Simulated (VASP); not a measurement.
# KMn4As3 (R-3m) in VASP: a series of runs

KMn4As3 is run at these levels: RPBE, r2SCAN, r2SCAN+U; tasks: single point.

Program: VASP 6.6.1. These are calculated values, not measurements. Logs are shortened: lines on timing, memory, paths and dates and some standing lists are left out, and cuts for length are marked.

## 1. The cell of the first run

Symmetry: R-3m, No. 166, trigonal system. Conventional cell: a = 4.031 Å, b = 4.031 Å, c = 32.764 Å, α = 90.00°, β = 90.00°, γ = 120.00°. K (site symmetry -3m) has 6 As at 3.10 Å and 6 Mn at 3.42 Å and 6 K at 4.03 Å within 4.1 Å. Mn (site symmetry 3m) has 4 As at 2.37 to 2.96 Å and 3 Mn at 3.02 Å within 3.1 Å. Mn (site symmetry 3m) has 4 As at 2.38 to 2.55 Å and 6 Mn at 3.02 to 3.11 Å within 3.2 Å. Within 3.1 Å of As (site symmetry 3m) lie 4 Mn at 2.37 to 2.38 Å and 3 K at 3.10 Å. Within 3.4 Å of As (site symmetry -3m) lie 8 Mn at 2.55 to 2.96 Å.

## 2. Single point, RPBE

Input file INCAR:

```
PREC = Accurate
ENCUT = 520
EDIFF = 1E-6
ISMEAR = -1
SIGMA = 0.1
LREAL = F
LASPH = T
NELM = 100
ALGO = Normal
ISIF = 2
LWAVE = F
LCHARG = T
GGA = RP
LELF = T
LVHAR = T
NBANDS = 48
```

Input file KPOINTS:

```
Automatic mesh
0
Gamma
  5 5 5
```

Input file POSCAR:

```
KMn4As3
1.0
    4.0313950000      0.0000000000      0.0000000000
   -2.0156980000      3.4912950000      0.0000000000
   -2.0156980000      1.1637650000     10.9213370000
K Mn As
1 4 3
Direct
    0.5000000000      0.5000000000      0.5000000000
    0.0902700000      0.9097300000      0.2708100000
    0.9097300000      0.0902700000      0.7291900000
    0.3017700000      0.6982300000      0.9053100000
    0.6982300000      0.3017700000      0.0946900000
    0.2290400000      0.7709600000      0.6871200000
    0.7709600000      0.2290400000      0.3128800000
    0.0000000000      0.0000000000      0.0000000000
```

Potentials or basis: VASP PAW PBE potentials, release 64 (K_sv, Mn_pv, As).

Started as:

```
> cat potpaw_PBE.64/K_sv/POTCAR potpaw_PBE.64/Mn_pv/POTCAR potpaw_PBE.64/As/POTCAR > POTCAR
> mpirun -np 1 vasp_std > vasp.out
```

OUTCAR:

```text
PREC = Accurate
   ENCUT = 520
   EDIFF = 1E-6
   ISMEAR = -1
   LREAL = F
   LASPH = T
   NELM = 100
   ISIF = 2
   GGA = RP

 ion  position               nearest neighbor table
   1  0.500  0.500  0.500-   6 3.10   7 3.10   7 3.10   6 3.10   6 3.10   7 3.10   3 3.42   2 3.42
                             3 3.42   2 3.42   2 3.42   3 3.42
   2  0.090  0.910  0.271-   7 2.37   7 2.37   7 2.37   8 2.96   5 3.02   5 3.02   5 3.02   1 3.42
                             1 3.42   1 3.42
   3  0.910  0.090  0.729-   6 2.37   6 2.37   6 2.37   8 2.96   4 3.02   4 3.02   4 3.02   1 3.42
                             1 3.42   1 3.42
   4  0.302  0.698  0.905-   6 2.38   8 2.55   8 2.55   8 2.55   3 3.02   3 3.02   3 3.02   5 3.11
                             5 3.11   5 3.11
   5  0.698  0.302  0.095-   7 2.38   8 2.55   8 2.55   8 2.55   2 3.02   2 3.02   2 3.02   4 3.11
                             4 3.11   4 3.11
   6  0.229  0.771  0.687-   3 2.37   3 2.37   3 2.37   4 2.38   1 3.10   1 3.10   1 3.10
   7  0.771  0.229  0.313-   2 2.37   2 2.37   2 2.37   5 2.38   1 3.10   1 3.10   1 3.10
   8  0.000  0.000  0.000-   5 2.55   4 2.55   5 2.55   4 2.55   5 2.55   4 2.55   2 2.96   3 2.96

  LATTYP: Found a trigonal (rhomboedric) cell.
 ALAT       =    11.1666015094
 COS(alpha) =     0.9348312253

  Lattice vectors:

 A1 = (  -2.0156980000,   1.1637650000,  10.9213370000)
 A2 = (  -0.0000000000,  -2.3275300000,  10.9213370000)
 A3 = (   2.0156970000,   1.1637650000,  10.9213370000)

Analysis of symmetry for initial positions (statically):
=====================================================================
 Subroutine PRICEL returns:
 Original cell was already a primitive cell.

 Routine SETGRP: Setting up the symmetry group for a
 trigonal (rhombohedral) supercell.

 Subroutine GETGRP returns: Found 12 space group operations
 (whereof 12 operations were pure point group operations)
 out of a pool of 12 trial point group operations.

The static configuration has the point symmetry D_3d.

Analysis of symmetry for dynamics (positions and initial velocities):
=====================================================================
 Subroutine PRICEL returns:
 Original cell was already a primitive cell.

 Routine SETGRP: Setting up the symmetry group for a
 trigonal (rhombohedral) supercell.

 Subroutine GETGRP returns: Found 12 space group operations
 (whereof 12 operations were pure point group operations)
 out of a pool of 12 trial point group operations.

The dynamic configuration has the point symmetry D_3d.

 Subroutine INISYM returns: Found 12 space group operations
 (whereof 12 operations are pure point group operations),
 and found     1 'primitive' translations

----------------------------------------------------------------------------------------

                                     Primitive cell

  volume of cell :     153.7155

  direct lattice vectors                    reciprocal lattice vectors
     4.031395000  0.000000000  0.000000000     0.248053093  0.143213370  0.030521301
    -2.015698000  3.491295000  0.000000000     0.000000000  0.286426670 -0.030521294
    -2.015698000  1.163765000 10.921337000     0.000000000  0.000000000  0.091563881

  length of vectors
     4.031395000  4.031399162 11.166601509     0.288048531  0.288048236  0.091563881

  position of ions in fractional coordinates (direct lattice)
     0.500000000  0.500000000  0.500000000
     0.090270000  0.909730000  0.270810000
     0.909730000  0.090270000  0.729190000
     0.301770000  0.698230000  0.905310000
     0.698230000  0.301770000  0.094690000
     0.229040000  0.770960000  0.687120000
     0.770960000  0.229040000  0.312880000
     0.000000000  0.000000000  0.000000000

  ion indices of the primitive-cell ions
   primitive index   ion index
                 1           1
                 2           2
                 3           3
                 4           4
                 5           5
                 6           6
                 7           7
                 8           8

----------------------------------------------------------------------------------------

 KPOINTS: Automatic mesh

Automatic generation of k-mesh.
 Grid dimensions read from file:
 generate k-points for:    5    5    5

 Generating k-lattice:

  Cartesian coordinates                     Fractional coordinates (reciprocal lattice)
     0.049610619  0.028642674  0.006104260     0.200000000  0.000000000  0.000000000
     0.000000000  0.057285334 -0.006104259     0.000000000  0.200000000  0.000000000
     0.000000000  0.000000000  0.018312776     0.000000000  0.000000000  0.200000000

  Length of vectors
     0.057609706  0.057609647  0.018312776

  Shift w.r.t. Gamma in fractional coordinates (k-lattice)
     0.000000000  0.000000000  0.000000000

 Subroutine IBZKPT returns following result:
 ===========================================

 Found     19 irreducible k-points:

 Following reciprocal coordinates:
            Coordinates               Weight
  0.000000  0.000000  0.000000      1.000000
  0.200000  0.000000  0.000000      6.000000
  0.400000 -0.000000  0.000000      6.000000
  0.200000  0.200000 -0.000000      6.000000
  0.400000  0.200000 -0.000000     12.000000
 -0.400000  0.200000  0.000000     12.000000
[... 11 lines left out ...]
  0.000000  0.000000  0.400000      2.000000
  0.200000  0.000000  0.400000      6.000000
   k-points           NKPTS =     19   k-points in BZ     NKDIM =     19   number of bands    NBANDS=     48
   number of dos      NEDOS =    301   number of ions     NIONS =      8
   total plane-waves  NPLWV =  75600
   dimension x,y,z NGX =    30 NGY =   30 NGZ =   84
   dimension x,y,z NGXF=    60 NGYF=   60 NGZF=  168
   ions per type =               1   4   3
   NGX,Y,Z   is equivalent  to a cutoff of  12.37, 12.37, 12.51 a.u.
   NGXF,Y,Z  is equivalent  to a cutoff of  24.74, 24.74, 25.01 a.u.
 SYSTEM =  unknown system
   PREC   = accura    normal or accurate (medium, high low for compatibility)
   ISTART =      0    job   : 0-new  1-cont  2-samecut
   ICHARG =      2    charge: 1-file 2-atom 10-const
   ISPIN  =      1    spin polarized calculation?
   LNONCOLLINEAR =      F non collinear calculations
   LSORBIT =      F    spin-orbit coupling
   LASPH  =      T    aspherical Exc in radial PAW
   ENCUT  =  520.0 eV  38.22 Ry    6.18 a.u.   7.50  7.50 20.76*2*pi/ulx,y,z
   NELM   =    100;   NELMIN=  2; NELMDL= -5     # of ELM steps
   EDIFF  = 0.1E-05   stopping-criterion for ELM
   LREAL  =      F    real-space projection
   EDIFFG = 0.1E-04   stopping-criterion for IOM
   NSW    =      0    number of steps for IOM
   IBRION =     -1    ionic relax: 0-MD 1-quasi-New 2-CG
   NFREE  =      0    steps in history (QN), initial steepest desc. (CG)
   ISIF   =      2    stress and relaxation
   ISYM   =      2    0-nonsym 1-usesym 2-fastsym
   POTIM  = 0.5000    time-step for ionic-motion
   TEBEG  =    0.0;   TEEND  =   0.0 temperature during run
   PSTRESS=    0.0 pullay stress
   NELECT =      76.0000    total number of electrons
   NUPDOWN=      -1.0000    fix difference up-down
   EMIN   =  10.00;   EMAX   =-10.00  energy-range for DOS
   EFERMI =   0.00;   METHOD = LEGACY
   ISMEAR =    -1;   SIGMA  =   0.10  broadening in eV -4-tet -1-fermi 0-gaus
   EFERMI_NEDOS =   21; number of points for ismear=-14 and -15
   IALGO  =     38    algorithm
   IMIX   =      4    mixing-type and parameters
     AMIX     =   0.40;   BMIX     =  1.00
     AMIX_MAG =   1.60;   BMIX_MAG =  1.00
  volume/ion in A,a.u.               =      19.21       129.67
  Fermi-wavevector in a.u.,A,eV,Ry     =   1.294514  2.446277 22.800192  1.675767
  Thomas-Fermi vector in A             =   2.426092
   LORBIT       =      0    0 simple, 1 ext, 2 COOP (PROOUT), +10 PAW based schemes
   GGA     = RP    functional components
   LHFCALC =     F    Hartree Fock is set to
   AEXX    =    0.0000 exact exchange contribution
   IVDW    =     0    specifies the selected vdW correction
   LEPSILON=     F    determine dielectric tensor
   LRPA    =     F    only Hartree local field effects (RPA)
 non-spin polarized calculation
  energy-cutoff  :      520.00
  volume of cell :      153.72
 maximum number of plane-waves:      4177
 NGX is ok and might be reduce to    30
   NGX = 15   NGY = 15   NGZ = 41

 number of electron      76.0000000 magnetization

 Free energy of the ion-electron system (eV)
  ---------------------------------------------------
  ext. energy  EPLUGINS =         0.00000000
  ---------------------------------------------------
  free energy    TOTEN  =       -44.49540503 eV

  energy without entropy =      -43.80226656  energy(sigma->0) =      -44.14883580

 E-fermi :   4.8376     XC(G=0): -10.2624

 val. band max:        4.8269119871   @ k =   0.2000   0.0000   0.0000
 cond. band min:       4.8394967093   @ k =  -0.2000   0.2000  -0.0000
 fundamental gap:      0.0125847222
 Fermi energy:         4.8375636190

 k-point     1 :       0.0000    0.0000    0.0000
  band No.  band energies     occupation
      1     -42.9160      2.00000
      2     -42.9160      2.00000
      3     -42.9157      2.00000
      4     -42.9157      2.00000
      5     -42.8970      2.00000
      6     -42.8747      2.00000
[... 40 lines left out ...]
     47       7.6647      0.00000
     48       8.1986      0.00000

 k-point     2 :       0.2000    0.0000    0.0000
  band No.  band energies     occupation
      1     -42.9207      2.00000
      2     -42.9186      2.00000
      3     -42.9167      2.00000
      4     -42.9163      2.00000
      5     -42.8916      2.00000
      6     -42.8785      2.00000
[... 40 lines left out ...]
     47       7.3921      0.00000
     48       7.6048      0.00000

 k-point     3 :       0.4000   -0.0000    0.0000
  band No.  band energies     occupation
      1     -42.9253      2.00000
      2     -42.9236      2.00000
      3     -42.9179      2.00000
      4     -42.9173      2.00000
      5     -42.8872      2.00000
      6     -42.8798      2.00000
[... 805 lines left out ...]
     47       7.9989      0.00000
     48       8.0279      0.00000

 k-point    19 :       0.2000    0.0000    0.4000
  band No.  band energies     occupation
      1     -42.9207      2.00000
      2     -42.9186      2.00000
      3     -42.9167      2.00000
      4     -42.9163      2.00000
      5     -42.8916      2.00000
      6     -42.8785      2.00000
[... 40 lines left out ...]
     47       7.3732      0.00000
     48       7.6407      0.00000

------------------------ aborting loop because EDIFF is reached ----------------------------------------

  FORCE on cell =-STRESS in cart. coord.  units (eV):
  Direction    XX          YY          ZZ          XY          YZ          ZX
  --------------------------------------------------------------------------------------
  -------------------------------------------------------------------------------------
  Total       -6.0840408     -6.0840566     -3.3137349      0.0000009     -0.0000000      0.0000001
  in kB      -63.4139776    -63.4141417    -34.5390703      0.0000091     -0.0000000      0.0000011
  external PRESSURE =     -53.7890632 kB  Pullay stress =       0.0000000 kB

 VOLUME and BASIS-vectors are now :
 -----------------------------------------------------------------------------
  energy-cutoff  :      520.00
  volume of cell :      153.72
      direct lattice vectors                 reciprocal lattice vectors
     4.031395000  0.000000000  0.000000000     0.248053093  0.143213370  0.030521301
    -2.015698000  3.491295000  0.000000000     0.000000000  0.286426670 -0.030521294
    -2.015698000  1.163765000 10.921337000     0.000000000  0.000000000  0.091563881

 POSITION                                       TOTAL-FORCE (eV/Angst)
 -----------------------------------------------------------------------------------
     -0.00000      2.32753      5.46067        -0.000000      0.000000      0.000000
     -2.01570      3.49130      2.95761         0.000000      0.000000     -2.351813
      2.01570      1.16376      7.96373        -0.000000     -0.000000      2.351813
     -2.01570      3.49130      9.88720        -0.000000     -0.000000      0.728848
      2.01570      1.16376      1.03414         0.000000      0.000000     -0.728848
     -2.01570      3.49130      7.50427        -0.000000     -0.000000      0.425186
      2.01570      1.16376      3.41707         0.000000      0.000000     -0.425186
      0.00000      0.00000      0.00000        -0.000000     -0.000000      0.000000
 -----------------------------------------------------------------------------------
    total drift:                               -0.000000      0.000000      0.000000

  FREE ENERGIE OF THE ION-ELECTRON SYSTEM (eV)
  ---------------------------------------------------
  free  energy   TOTEN  =       -44.4954050348 eV

  energy  without entropy=      -43.8022665565  energy(sigma->0) =      -44.14883580
```

Wall time 5.1 min (1 thread of Oxide Virtual Turin-like, shared host); peak memory 0.29 GiB.

Results:

```yaml
Free_energy: -44.4954 eV
Pressure: -5.4 GPa
Largest_force: 2.352 eV/Å
Band_gap_on_the_k_mesh: zero (bands 38 and 39 overlap by 0.16 eV)
```

Forces on the atoms (eV/Å):
```
K    0.000  0.000  0.000
Mn   0.000  0.000 -2.352
Mn   0.000  0.000  2.352
Mn   0.000  0.000  0.729
Mn   0.000  0.000 -0.729
As   0.000  0.000  0.425
As   0.000  0.000 -0.425
As   0.000  0.000  0.000
```

Stress tensor (GPa, compression positive):
```
-6.34  0.00  0.00
 0.00 -6.34  0.00
 0.00  0.00 -3.45
```

Levels at points of the mesh, in eV from the Fermi level:
| k point | band 34 | band 35 | band 36 | band 37 | band 38 | band 39 | band 40 | band 41 | band 42 | band 43 |
| --- | --- | --- | --- | --- | --- | --- | --- | --- | --- | --- |
| (0.00, 0.00, 0.00) | -0.19 | -0.11 | -0.09 | -0.09 | -0.05 | -0.02 | 0.50 | 0.50 | 2.68 | 2.68 |

Caveat: the k points lie up to 0.36 Å⁻¹ apart; the PAW data sets were made with another functional, which shifts forces and pressure a little; the run has no spin polarisation. Spin polarisation is off, so any magnetic state and its effect on volume and gap are missing.

## 3. Single point, r2SCAN

POSCAR is that of step 2.

Input file INCAR.step1:

```
SYSTEM = KMn4As3
PREC = Accurate
ENCUT = 520
ISMEAR = -1
SIGMA = 0.1
LREAL = .False.
LASPH = .True.
NELM = 100
NBANDS = 48
GGA = PE
ALGO = Normal
EDIFF = 1E-4
LWAVE = .True.
LCHARG = .False.
```

Input file INCAR.step2:

```
SYSTEM = KMn4As3
PREC = Accurate
ENCUT = 520
EDIFF = 1E-6
ISMEAR = -1
SIGMA = 0.1
LREAL = .False.
LASPH = .True.
NELM = 100
ALGO = Normal
ISIF = 2
LWAVE = .False.
LCHARG = .False.
METAGGA = R2SCAN
LMIXTAU = .True.
NBANDS = 48
ISTART = 1
```

Input file KPOINTS:

```
regular mesh
0
Gamma
  5 5 5
  0 0 0
```

Potentials or basis: VASP PAW PBE potentials, release 64 (K_sv, Mn_pv, As).

Started as:

```
> cat potpaw_PBE.64/K_sv/POTCAR potpaw_PBE.64/Mn_pv/POTCAR potpaw_PBE.64/As/POTCAR > POTCAR
> cp INCAR.step1 INCAR
> mpirun -np 1 vasp_std > vasp.out
> cp INCAR.step2 INCAR
> mpirun -np 1 vasp_std > vasp.out
```

Wall time 22 min (1 thread of Oxide Virtual Turin-like, shared host); peak memory 0.33 GiB.

The run converged. Its results:

- Free energy: -104.0681 eV
- Pressure: -10.5 GPa
- Largest force: 2.373 eV/Å
- Band gap on the k mesh: zero (bands 38 and 39 overlap by 0.12 eV)

Forces in eV/Å, atoms in the order of the input:
```
K    0.000  0.000  0.000
Mn   0.000  0.000 -2.373
Mn   0.000  0.000  2.373
Mn   0.000  0.000  0.709
Mn   0.000  0.000 -0.709
As   0.000  0.000  0.712
As   0.000  0.000 -0.712
As   0.000  0.000  0.000
```

Stress tensor (GPa, compression positive):
```
-11.63   0.00   0.00
  0.00 -11.63   0.00
  0.00   0.00  -8.29
```

Levels at points of the mesh, in eV from the Fermi level:
| k point | band 35 | band 36 | band 37 | band 38 | band 39 | band 40 | band 41 | band 42 |
| --- | --- | --- | --- | --- | --- | --- | --- | --- |
| (0.00, 0.00, 0.00) | -0.12 | -0.12 | -0.11 | -0.06 | -0.01 | 0.50 | 0.50 | 2.80 |

Caveat: the k points lie up to 0.36 Å⁻¹ apart; the PAW data sets were made with another functional, which shifts forces and pressure a little; the run has no spin polarisation. Spin polarisation is off, so any magnetic state and its effect on volume and gap are missing.

## 4. Single point, r2SCAN+U

POSCAR is that of step 3.

Input file INCAR.step1:

```
PREC = Accurate
ENCUT = 520
ISMEAR = -1
SIGMA = 0.1
LREAL = F
LASPH = T
NELM = 150
LMAXMIX = 4
LDAU = T
LDAUTYPE = 2
LDAUL = -1 2 -1
LDAUU = 0 8 0
LDAUJ = 0 0 0
NBANDS = 48
GGA = PE
ALGO = Normal
EDIFF = 1E-4
LWAVE = T
LCHARG = F
```

Input file INCAR.step2:

```
PREC = Accurate
ENCUT = 520
EDIFF = 1E-7
ISMEAR = -1
SIGMA = 0.1
LREAL = F
LASPH = T
NELM = 150
ALGO = Normal
ISIF = 2
LWAVE = F
LCHARG = F
LMAXMIX = 4
LDAU = T
LDAUTYPE = 2
LDAUL = -1 2 -1
LDAUU = 0 8 0
LDAUJ = 0 0 0
LDAUPRINT = 1
METAGGA = R2SCAN
LMIXTAU = T
NBANDS = 48
ISTART = 1
```

Input file KPOINTS:

```
regular mesh
0
Gamma
  5 5 5
```

Started as:

```
> cat potpaw_PBE.64/K_sv/POTCAR potpaw_PBE.64/Mn_pv/POTCAR potpaw_PBE.64/As/POTCAR > POTCAR
> cp INCAR.step1 INCAR
> mpirun -np 1 vasp_std > vasp.out
> cp INCAR.step2 INCAR
> mpirun -np 1 vasp_std > vasp.out
```

Run time: 74 min. Hardware: 1 thread of Oxide Virtual Turin-like, shared host; peak memory 0.34 GiB.

The run converged. Its results:

```yaml
Free_energy: -65.9241 eV
Pressure: -4.9 GPa
Largest_force: 2.368 eV/Å
Band_gap_on_the_k_mesh: zero (bands 38 and 39 overlap by 0.12 eV)
```

Forces on the atoms (eV/Å):
```
K    0.000  0.000  0.000
Mn   0.000  0.000 -2.368
Mn   0.000  0.000  2.368
Mn   0.000  0.000 -0.342
Mn   0.000  0.000  0.342
As   0.000  0.000  0.835
As   0.000  0.000 -0.835
As   0.000  0.000  0.000
```

Stress tensor (GPa, compression positive):
```
-4.44  0.00  0.00
 0.00 -4.44  0.00
 0.00  0.00 -5.79
```

Levels at points of the mesh, in eV from the Fermi level:
```csv
k point,band 34,band 35,band 36,band 37,band 38,band 39,band 40,band 41,band 42,band 43
"(0.00, 0.00, 0.00)",-1.46,-1.23,-0.70,-0.70,0.17,0.18,0.21,0.21,1.95,2.82
```

Eigenvalues of the final occupation matrices:
| site | spin | trace | eigenvalues |
| --- | --- | --- | --- |
| site 2 d | 1 | 2.59 | 0.20 0.20 0.67 0.67 0.83 |
| site 2 d | 2 | 2.59 | 0.20 0.20 0.67 0.67 0.83 |
| site 3 d | 1 | 2.59 | 0.20 0.20 0.67 0.67 0.83 |
| site 3 d | 2 | 2.59 | 0.20 0.20 0.67 0.67 0.83 |
| site 4 d | 1 | 2.57 | 0.27 0.27 0.60 0.60 0.82 |
| site 4 d | 2 | 2.57 | 0.27 0.27 0.60 0.60 0.82 |
| site 5 d | 1 | 2.57 | 0.27 0.27 0.60 0.60 0.82 |
| site 5 d | 2 | 2.57 | 0.27 0.27 0.60 0.60 0.82 |

Caveat: the k points lie up to 0.36 Å⁻¹ apart; the PAW data sets were made with another functional, which shifts forces and pressure a little; the run has no spin polarisation; U without spin polarisation on a metal has little footing; the U is typed as a test and isn't derived for this compound. Spin polarisation is off, so any magnetic state and its effect on volume and gap are missing.

## 5. Summary

```tsv
level	U	gap on the mesh (eV)	pressure (GPa)	largest force (eV/Å)
RPBE	-	none	-5.4	2.35
r2SCAN	-	none	-10.5	2.37
r2SCAN+U	Mn d U = 8.0 eV	none	-4.9	2.37
```

Alike in all rows: task single point; potentials or basis VASP PAW PBE potentials, release 64 (K_sv, Mn_pv, As); no spin polarisation; cell as given; k mesh 5 × 5 × 5; cutoff (eV) 520; smearing fermi-dirac 0.1 eV.

Caveats: all runs use coarse meshes; the PAW data sets were made with another functional, which shifts forces and pressure a little; the run has no spin polarisation; U without spin polarisation on a metal has little footing (at least some runs); the U is typed as a test and isn't derived for this compound (at least some runs).

Absolute energies hang on the potentials; compare differences alone.

The gap in the log of VASP goes by the Fermi energy; the results here count the filled bands.